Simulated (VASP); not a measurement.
# Rb (Fm-3m) in VASP: further runs

Rb is run at these levels: LDA; tasks: single point.

All numbers are computed with VASP 6.6.1; they aren't measurements. Logs are shortened: lines on timing, memory, paths and dates and some standing lists are left out, and cuts for length are marked.

### 1 The cell of the first run

It takes space group Fm-3m (No. 225, cubic). Conventional cell: a = 7.080 Å, b = 7.080 Å, c = 7.080 Å, α = 90.00°, β = 90.00°, γ = 90.00°.

This isn't the form of Rb at room conditions, which is bcc.

### 2 Single point, LDA

INCAR

```
SYSTEM = Rb
  PREC = Accurate
  ENCUT = 500
  EDIFF = 1E-6
  ISMEAR = -1
  SIGMA = 0.1
  LREAL = .False.
  LASPH = .True.
  NELM = 120
  ALGO = Normal
  ISIF = 2
  LWAVE = .False.
  LCHARG = .False.
  GGA = CA
  NBANDS = 10
  GGA_COMPAT = .False.
```

KPOINTS

```
regular mesh
0
Gamma
  7 7 7
  0 0 0
```

POSCAR

```
Rb
1.0
    0.0000000000      3.5401114797      3.5401114797
    3.5401114797      0.0000000000      3.5401114797
    3.5401114797      3.5401114797      0.0000000000
Rb
1
Direct
    0.0000000000      0.0000000000      0.0000000000
```

Potentials or basis: VASP PAW LDA potentials, release 64 (Rb_sv).

Started as:

```sh
$ cat potpaw_LDA.64/Rb_sv/POTCAR > POTCAR
$ mpirun -np 1 vasp_std > vasp.out
```

OUTCAR:

```text
SYSTEM = Rb
   PREC = Accurate
   ENCUT = 500
   EDIFF = 1E-6
   ISMEAR = -1
   LREAL = .False.
   LASPH = .True.
   NELM = 120
   ISIF = 2
   GGA = CA

 ion  position               nearest neighbor table
   1  0.000  0.000  0.000-

  LATTYP: Found a face centered cubic cell.
 ALAT       =     7.0802229594

  Lattice vectors:

 A1 = (   0.0000000000,   3.5401114797,   3.5401114797)
 A2 = (   3.5401114797,   0.0000000000,   3.5401114797)
 A3 = (   3.5401114797,   3.5401114797,   0.0000000000)

Analysis of symmetry for initial positions (statically):
=====================================================================
 Subroutine PRICEL returns:
 Original cell was already a primitive cell.

 Routine SETGRP: Setting up the symmetry group for a
 face centered cubic supercell.

 Subroutine GETGRP returns: Found 48 space group operations
 (whereof 48 operations were pure point group operations)
 out of a pool of 48 trial point group operations.

The static configuration has the point symmetry O_h .

Analysis of symmetry for dynamics (positions and initial velocities):
=====================================================================
 Subroutine PRICEL returns:
 Original cell was already a primitive cell.

 Routine SETGRP: Setting up the symmetry group for a
 face centered cubic supercell.

 Subroutine GETGRP returns: Found 48 space group operations
 (whereof 48 operations were pure point group operations)
 out of a pool of 48 trial point group operations.

The dynamic configuration has the point symmetry O_h .

 Subroutine INISYM returns: Found 48 space group operations
 (whereof 48 operations are pure point group operations),
 and found     1 'primitive' translations

----------------------------------------------------------------------------------------

                                     Primitive cell

  volume of cell :      88.7321

  direct lattice vectors                    reciprocal lattice vectors
     0.000000000  3.540111480  3.540111480    -0.141238490  0.141238490  0.141238490
     3.540111480  0.000000000  3.540111480     0.141238490 -0.141238490  0.141238490
     3.540111480  3.540111480  0.000000000     0.141238490  0.141238490 -0.141238490

  length of vectors
     5.006473667  5.006473667  5.006473667     0.244632241  0.244632241  0.244632241

  position of ions in fractional coordinates (direct lattice)
     0.000000000  0.000000000  0.000000000

  ion indices of the primitive-cell ions
   primitive index   ion index
                 1           1

----------------------------------------------------------------------------------------

 KPOINTS: regular mesh

Automatic generation of k-mesh.
 Grid dimensions read from file:
 generate k-points for:    7    7    7

 Generating k-lattice:

  Cartesian coordinates                     Fractional coordinates (reciprocal lattice)
    -0.020176927  0.020176927  0.020176927     0.142857143  0.000000000  0.000000000
     0.020176927 -0.020176927  0.020176927     0.000000000  0.142857143  0.000000000
     0.020176927  0.020176927 -0.020176927     0.000000000  0.000000000  0.142857143

  Length of vectors
     0.034947463  0.034947463  0.034947463

  Shift w.r.t. Gamma in fractional coordinates (k-lattice)
     0.000000000  0.000000000  0.000000000

 Subroutine IBZKPT returns following result:
 ===========================================

 Found     20 irreducible k-points:

 Following reciprocal coordinates:
            Coordinates               Weight
  0.000000  0.000000  0.000000      1.000000
  0.142857  0.000000  0.000000      8.000000
  0.285714  0.000000  0.000000      8.000000
  0.428571  0.000000  0.000000      8.000000
  0.142857  0.142857  0.000000      6.000000
  0.285714  0.142857  0.000000     24.000000
[... 12 lines left out ...]
 -0.428571  0.428571  0.142857     24.000000
 -0.285714  0.428571  0.142857     24.000000
   k-points           NKPTS =     20   k-points in BZ     NKDIM =     20   number of bands    NBANDS=     10
   number of dos      NEDOS =    301   number of ions     NIONS =      1
   total plane-waves  NPLWV =  64000
   dimension x,y,z NGX =    40 NGY =   40 NGZ =   40
   dimension x,y,z NGXF=    80 NGYF=   80 NGZF=   80
   ions per type =               1
   NGX,Y,Z   is equivalent  to a cutoff of  13.28, 13.28, 13.28 a.u.
   NGXF,Y,Z  is equivalent  to a cutoff of  26.56, 26.56, 26.56 a.u.
 SYSTEM =  Rb
   PREC   = accura    normal or accurate (medium, high low for compatibility)
   ISTART =      0    job   : 0-new  1-cont  2-samecut
   ICHARG =      2    charge: 1-file 2-atom 10-const
   ISPIN  =      1    spin polarized calculation?
   LNONCOLLINEAR =      F non collinear calculations
   LSORBIT =      F    spin-orbit coupling
   LASPH  =      T    aspherical Exc in radial PAW
   ENCUT  =  500.0 eV  36.75 Ry    6.06 a.u.   9.13  9.13  9.13*2*pi/ulx,y,z
   NELM   =    120;   NELMIN=  2; NELMDL= -5     # of ELM steps
   EDIFF  = 0.1E-05   stopping-criterion for ELM
   LREAL  =      F    real-space projection
   EDIFFG = 0.1E-04   stopping-criterion for IOM
   NSW    =      0    number of steps for IOM
   IBRION =     -1    ionic relax: 0-MD 1-quasi-New 2-CG
   NFREE  =      0    steps in history (QN), initial steepest desc. (CG)
   ISIF   =      2    stress and relaxation
   ISYM   =      2    0-nonsym 1-usesym 2-fastsym
   POTIM  = 0.5000    time-step for ionic-motion
   TEBEG  =    0.0;   TEEND  =   0.0 temperature during run
   PSTRESS=    0.0 pullay stress
   NELECT =       9.0000    total number of electrons
   NUPDOWN=      -1.0000    fix difference up-down
   EMIN   =  10.00;   EMAX   =-10.00  energy-range for DOS
   EFERMI =   0.00;   METHOD = LEGACY
   ISMEAR =    -1;   SIGMA  =   0.10  broadening in eV -4-tet -1-fermi 0-gaus
   EFERMI_NEDOS =   21; number of points for ismear=-14 and -15
   IALGO  =     38    algorithm
   IMIX   =      4    mixing-type and parameters
     AMIX     =   0.40;   BMIX     =  1.00
     AMIX_MAG =   1.60;   BMIX_MAG =  1.00
  volume/ion in A,a.u.               =      88.73       598.79
  Fermi-wavevector in a.u.,A,eV,Ry     =   0.763476  1.442760  7.930776  0.582896
  Thomas-Fermi vector in A             =   1.863166
   LORBIT       =      0    0 simple, 1 ext, 2 COOP (PROOUT), +10 PAW based schemes
   GGA     = CA    functional components
   LHFCALC =     F    Hartree Fock is set to
   AEXX    =    0.0000 exact exchange contribution
   IVDW    =     0    specifies the selected vdW correction
   LEPSILON=     F    determine dielectric tensor
   LRPA    =     F    only Hartree local field effects (RPA)
 non-spin polarized calculation
  energy-cutoff  :      500.00
  volume of cell :       88.73
 maximum number of plane-waves:      2266
 NGX is ok and might be reduce to    40

 number of electron       9.0000000 magnetization

 Free energy of the ion-electron system (eV)
  ---------------------------------------------------
  ext. energy  EPLUGINS =         0.00000000
  ---------------------------------------------------
  free energy    TOTEN  =        -1.06610293 eV

  energy without entropy =       -1.04225184  energy(sigma->0) =       -1.05417738

 E-fermi :  -0.1339     XC(G=0):  -5.7409

 val. band max:       -0.3073529553   @ k =   0.4286   0.2857   0.0000
 cond. band min:       0.0036830051   @ k =  -0.2857   0.2857   0.0000
 fundamental gap:      0.3110359604
 Fermi energy:        -0.1338909510

 k-point     1 :       0.0000    0.0000    0.0000
  band No.  band energies     occupation
      1     -28.9311      2.00000
      2     -13.0302      2.00000
      3     -13.0302      2.00000
      4     -13.0302      2.00000
      5      -2.1712      2.00000
      6       3.3786      0.00000
      7       3.3786      0.00000
      8       3.3786      0.00000
      9       4.7088      0.00000
     10       4.7088      0.00000

 k-point     2 :       0.1429    0.0000    0.0000
  band No.  band energies     occupation
      1     -28.9303      2.00000
      2     -13.0506      2.00000
      3     -13.0329      2.00000
      4     -13.0329      2.00000
      5      -1.9385      2.00000
      6       2.8483      0.00000
      7       3.4639      0.00000
      8       3.4639      0.00000
      9       4.5144      0.00000
     10       4.5144      0.00000

 k-point     3 :       0.2857    0.0000    0.0000
  band No.  band energies     occupation
      1     -28.9284      2.00000
      2     -13.0959      2.00000
      3     -13.0391      2.00000
      4     -13.0391      2.00000
      5      -1.2863      1.99998
      6       1.8970      0.00000
      7       3.4065      0.00000
      8       3.4065      0.00000
      9       4.6766      0.00000
     10       4.6766      0.00000

 k-point     4 :       0.4286    0.0000    0.0000
  band No.  band energies     occupation
      1     -28.9269      2.00000
      2     -13.1315      2.00000
      3     -13.0441      2.00000
      4     -13.0441      2.00000
      5      -0.3744      1.83440
      6       0.8949      0.00007
      7       3.2132      0.00000
      8       3.2132      0.00000
      9       5.3294      0.00000
     10       5.4279      0.00000
[... 170 lines left out ...]
 k-point    18 :      -0.4286    0.2857    0.1429
  band No.  band energies     occupation
      1     -28.9260      2.00000
      2     -13.1160      2.00000
      3     -13.0769      2.00000
      4     -13.0550      2.00000
      5       0.1617      0.09890
      6       1.1628      0.00000
      7       2.0833      0.00000
      8       3.2844      0.00000
      9       4.4521      0.00000
     10       5.1645      0.00000

 k-point    19 :      -0.4286    0.4286    0.1429
  band No.  band energies     occupation
      1     -28.9255      2.00000
      2     -13.1173      2.00000
      3     -13.0785      2.00000
      4     -13.0664      2.00000
      5       0.3944      0.01011
      6       1.5733      0.00000
      7       1.5915      0.00000
      8       3.0865      0.00000
      9       4.6433      0.00000
     10       5.1702      0.00000

 k-point    20 :      -0.2857    0.4286    0.1429
  band No.  band energies     occupation
      1     -28.9254      2.00000
      2     -13.1040      2.00000
      3     -13.0976      2.00000
      4     -13.0647      2.00000
      5       0.9323      0.00005
      6       1.2628      0.00000
      7       1.4092      0.00000
      8       2.7422      0.00000
      9       4.6543      0.00000
     10       5.3230      0.00000

------------------------ aborting loop because EDIFF is reached ----------------------------------------

  FORCE on cell =-STRESS in cart. coord.  units (eV):
  Direction    XX          YY          ZZ          XY          YZ          ZX
  --------------------------------------------------------------------------------------
  -------------------------------------------------------------------------------------
  Total       -0.2071964     -0.2071964     -0.2071964     -0.0000000     -0.0000000      0.0000000
  in kB       -3.7412091     -3.7412091     -3.7412091     -0.0000000     -0.0000000      0.0000000
  external PRESSURE =      -3.7412091 kB  Pullay stress =       0.0000000 kB

 VOLUME and BASIS-vectors are now :
 -----------------------------------------------------------------------------
  energy-cutoff  :      500.00
  volume of cell :       88.73
      direct lattice vectors                 reciprocal lattice vectors
     0.000000000  3.540111480  3.540111480    -0.141238490  0.141238490  0.141238490
     3.540111480  0.000000000  3.540111480     0.141238490 -0.141238490  0.141238490
     3.540111480  3.540111480  0.000000000     0.141238490  0.141238490 -0.141238490

 POSITION                                       TOTAL-FORCE (eV/Angst)
 -----------------------------------------------------------------------------------
      0.00000      0.00000      0.00000        -0.000000     -0.000000     -0.000000
 -----------------------------------------------------------------------------------
    total drift:                               -0.000000     -0.000000     -0.000000

  FREE ENERGIE OF THE ION-ELECTRON SYSTEM (eV)
  ---------------------------------------------------
  free  energy   TOTEN  =        -1.0661029279 eV

  energy  without entropy=       -1.0422518401  energy(sigma->0) =       -1.05417738
```

Wall time 27 s (1 thread of Intel Xeon 8259CL, shared host); peak memory 0.19 GiB.

What came out:

* Free energy: -1.0661 eV
* Pressure: -0.4 GPa
* Band gap on the k mesh: zero (an odd number of electrons rules out a gap without spin polarisation)

### 3 Single point, LDA

This run uses another cell than the first one, of 92.59 Å³/atom.

INCAR

```
  ALGO = Normal
  EDIFF = 1E-6
  ENCUT = 500
  GGA_COMPAT = False
  ISIF = 2
  ISMEAR = -1
  LASPH = True
  LCHARG = True
  LELF = True
  LREAL = False
  LVHAR = True
  LWAVE = False
  NBANDS = 10
  NELM = 120
  PREC = Accurate
  SIGMA = 0.1
```

KPOINTS

```
k-points
0
Gamma
  7 7 7
```

POSCAR

```
Rb
1.0
    0.0000000000      3.5906913345      3.5906913345
    3.5906913345      0.0000000000      3.5906913345
    3.5906913345      3.5906913345      0.0000000000
Rb
1
Direct
    0.0000000000      0.0000000000      0.0000000000
```

Potentials or basis: VASP PAW LDA potentials, release 64 (Rb_sv).

Started as:

```sh
$ cat potpaw_LDA.64/Rb_sv/POTCAR > POTCAR
$ mpirun -np 1 vasp_std > vasp.out
```

Wall time 30 s (1 thread of Intel Xeon 8259CL, shared host); peak memory 0.19 GiB.

It converged, with:

* Free energy: -1.0562 eV
* Pressure: -0.5 GPa
* Band gap on the k mesh: zero (an odd number of electrons rules out a gap without spin polarisation)

Levels at points of the mesh, in eV from the Fermi level:
| k point | band 1 | band 2 | band 3 | band 4 | band 5 | band 6 | band 7 | band 8 | band 9 | band 10 |
| --- | --- | --- | --- | --- | --- | --- | --- | --- | --- | --- |
| (0.00, 0.00, 0.00) | -28.82 | -12.92 | -12.92 | -12.92 | -1.98 | 3.48 | 3.48 | 3.48 | 4.76 | 4.76 |

### 4 Single point, LDA

This run uses another cell than the first one, of 96.45 Å³/atom.

INCAR

```
SYSTEM = Rb
  PREC = Accurate
  ENCUT = 500
  EDIFF = 1E-6
  ISMEAR = -1
  SIGMA = 0.1
  LREAL = .FALSE.
  LASPH = .TRUE.
  NELM = 120
  ALGO = Normal
  ISIF = 2
  LWAVE = .FALSE.
  LCHARG = .FALSE.
  GGA = CA
  NBANDS = 10
  GGA_COMPAT = .FALSE.
```

KPOINTS

```
Automatic mesh
0
G
  7 7 7
  0 0 0
```

POSCAR

```
Rb
1.0
    0.0000000000      3.6398850000      3.6398850000
    3.6398850000      0.0000000000      3.6398850000
    3.6398850000      3.6398850000      0.0000000000
Rb
1
Direct
    0.0000000000      0.0000000000      0.0000000000
```

Potentials or basis: VASP PAW LDA potentials, release 64 (Rb_sv).

Started as:

```sh
$ cat potpaw_LDA.64/Rb_sv/POTCAR > POTCAR
$ mpirun -np 1 vasp_std > vasp.out
```

OUTCAR:

```text
SYSTEM = Rb
   PREC = Accurate
   ENCUT = 500
   EDIFF = 1E-6
   ISMEAR = -1
   LREAL = .FALSE.
   LASPH = .TRUE.
   NELM = 120
   ISIF = 2
   GGA = CA

 ion  position               nearest neighbor table
   1  0.000  0.000  0.000-

  LATTYP: Found a face centered cubic cell.
 ALAT       =     7.2797700000

  Lattice vectors:

 A1 = (   0.0000000000,   3.6398850000,   3.6398850000)
 A2 = (   3.6398850000,   0.0000000000,   3.6398850000)
 A3 = (   3.6398850000,   3.6398850000,   0.0000000000)

Analysis of symmetry for initial positions (statically):
=====================================================================
 Subroutine PRICEL returns:
 Original cell was already a primitive cell.

 Routine SETGRP: Setting up the symmetry group for a
 face centered cubic supercell.

 Subroutine GETGRP returns: Found 48 space group operations
 (whereof 48 operations were pure point group operations)
 out of a pool of 48 trial point group operations.

The static configuration has the point symmetry O_h .

Analysis of symmetry for dynamics (positions and initial velocities):
[... 158 lines left out ...]

 k-point     1 :       0.0000    0.0000    0.0000
  band No.  band energies     occupation
      1     -29.1546      2.00000
      2     -13.2609      2.00000
      3     -13.2609      2.00000
      4     -13.2609      2.00000
      5      -2.2330      2.00000
      6       3.1326      0.00000
      7       3.1326      0.00000
      8       3.1326      0.00000
      9       4.3794      0.00000
     10       4.3794      0.00000
[... 235 lines left out ...]
 k-point    20 :      -0.2857    0.4286    0.1429
  band No.  band energies     occupation
      1     -29.1508      2.00000
      2     -13.3160      2.00000
      3     -13.3112      2.00000
      4     -13.2868      2.00000
      5       0.7540      0.00005
      6       1.0603      0.00000
      7       1.1768      0.00000
      8       2.4017      0.00000
      9       4.2656      0.00000
     10       4.9324      0.00000

------------------------ aborting loop because EDIFF is reached ----------------------------------------

  FORCE on cell =-STRESS in cart. coord.  units (eV):
  Direction    XX          YY          ZZ          XY          YZ          ZX
  --------------------------------------------------------------------------------------
  -------------------------------------------------------------------------------------
  Total       -0.3095059     -0.3095059     -0.3095059     -0.0000000      0.0000000     -0.0000000
  in kB       -5.1414608     -5.1414608     -5.1414608     -0.0000000      0.0000000     -0.0000000
  external PRESSURE =      -5.1414608 kB  Pullay stress =       0.0000000 kB

 VOLUME and BASIS-vectors are now :
 -----------------------------------------------------------------------------
  energy-cutoff  :      500.00
  volume of cell :       96.45
      direct lattice vectors                 reciprocal lattice vectors
     0.000000000  3.639885000  3.639885000    -0.137366977  0.137366977  0.137366977
     3.639885000  0.000000000  3.639885000     0.137366977 -0.137366977  0.137366977
     3.639885000  3.639885000  0.000000000     0.137366977  0.137366977 -0.137366977

 POSITION                                       TOTAL-FORCE (eV/Angst)
 -----------------------------------------------------------------------------------
      0.00000      0.00000      0.00000         0.000000      0.000000      0.000000
 -----------------------------------------------------------------------------------
    total drift:                                0.000000     -0.000000     -0.000000

  FREE ENERGIE OF THE ION-ELECTRON SYSTEM (eV)
  ---------------------------------------------------
  free  energy   TOTEN  =        -1.0445927781 eV

  energy  without entropy=       -1.0193613659  energy(sigma->0) =       -1.03197707
```

OSZICAR:

```text
N       E                     dE             d eps       ncg     rms          rms(c)
DAV:   1     0.413501032767E+02    0.41350E+02   -0.32038E+03   400   0.635E+02
DAV:   2     0.181843773193E+01   -0.39532E+02   -0.38739E+02   438   0.121E+02
DAV:   3    -0.925270312177E+00   -0.27437E+01   -0.27357E+01   560   0.324E+01
DAV:   4    -0.104244675436E+01   -0.11718E+00   -0.11667E+00   552   0.533E+00
DAV:   5    -0.104484669129E+01   -0.23999E-02   -0.23997E-02   542   0.694E-01    0.109E+00
DAV:   6    -0.104446218392E+01    0.38451E-03   -0.17428E-03   578   0.237E-01    0.643E-01
DAV:   7    -0.104454204164E+01   -0.79858E-04   -0.23497E-03   550   0.264E-01    0.430E-02
DAV:   8    -0.104458714797E+01   -0.45106E-04   -0.10117E-04   472   0.777E-02    0.152E-02
DAV:   9    -0.104459267685E+01   -0.55289E-05   -0.79681E-06   572   0.191E-02    0.533E-03
DAV:  10    -0.104459277813E+01   -0.10128E-06   -0.29514E-06   464   0.922E-03
   1 F= -.10445928E+01 E0= -.10319771E+01  d E =-.252314E-01
```

stdout:

```text
POSCAR found type information on POSCAR Rb
 POSCAR found :  1 types and       1 ions
 scaLAPACK will be used
 LDA part: xc-table for (Slater(with rela. corr.)+CA(PZ))
 , standard interpolation
 POSCAR, INCAR and KPOINTS ok, starting setup
 FFT: planning ... GRIDC
 FFT: planning ... GRID_SOFT
 FFT: planning ... GRID
 WAVECAR not read
 entering main loop
```

Wall time 23 s (1 thread of Intel Xeon 8259CL, shared host); peak memory 0.19 GiB.

What came out:

```
Free energy            : -1.0446 eV
Pressure               : -0.5 GPa
Band gap on the k mesh : zero (an odd number of electrons rules out a gap without spin polarisation)
```

Levels at points of the mesh, in eV from the Fermi level:
| k point | band 2 | band 3 | band 4 | band 5 | band 6 | band 7 | band 8 | band 9 |
| --- | --- | --- | --- | --- | --- | --- | --- | --- |
| (0.00, 0.00, 0.00) | -12.95 | -12.95 | -12.95 | -1.92 | 3.44 | 3.44 | 3.44 | 4.69 |

(Part 1 of 2 ends here.)

The gap in the log of VASP goes by the Fermi energy; the results here count the filled bands.